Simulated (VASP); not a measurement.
## CaO: single point with r2SCAN

The system is CaO.

```
CELL_PARAMETERS angstrom
0.00000 2.41506 2.41506
2.41506 0.00000 2.41506
2.41506 2.41506 0.00000
ATOMIC_POSITIONS crystal
Ca 0.00000 0.00000 0.00000
O 0.50000 0.50000 0.50000
```

```
Program                : VASP 6.6.1
Task                   : single point
Functional             : r2SCAN
Potentials or basis    : VASP PAW PBE potentials, release 64 (Ca_sv, O)
Cutoff                 : 660 eV
k mesh                 : 8 × 8 × 8
Occupations            : gaussian, width 0.02 eV
Spin                   : no spin polarisation
Dipole correction      : no
Further INCAR settings : ALGO = Normal; EDIFF = 1e-06; NBANDS = 15
```

```
Pressure               : -1.6 GPa
Band gap on the k mesh : 4.19 eV (least direct gap 4.57 eV)
```

Levels at points of the mesh, in eV from the valence-band top:
| k point | band 5 | band 6 | band 7 | band 8 | band 9 | band 10 | band 11 | band 12 |
| --- | --- | --- | --- | --- | --- | --- | --- | --- |
| (0.00, 0.00, 0.00) | -16.45 | 0.00 | 0.00 | 0.00 | 5.31 | 6.82 | 6.82 | 6.82 |
| (0.50, 0.00, 0.00) | -15.23 | -2.57 | -1.17 | -1.17 | 7.63 | 8.97 | 8.97 | 9.10 |
| (0.50, 0.50, 0.00) | -16.22 | -1.30 | -0.38 | -0.38 | 4.19 | 8.65 | 9.55 | 10.13 |

Wall time 74 s on 1 thread of Intel(R) Xeon(R) Platinum 8259CL CPU @ 2.50GHz (Skylake/Cascade Lake), on a shared host, peak memory 0.18 GiB.

Caveat: the PAW data sets were made with another functional, which shifts forces and pressure a little. r2SCAN opens gaps a little over a GGA but as a rule still falls short of measured ones.
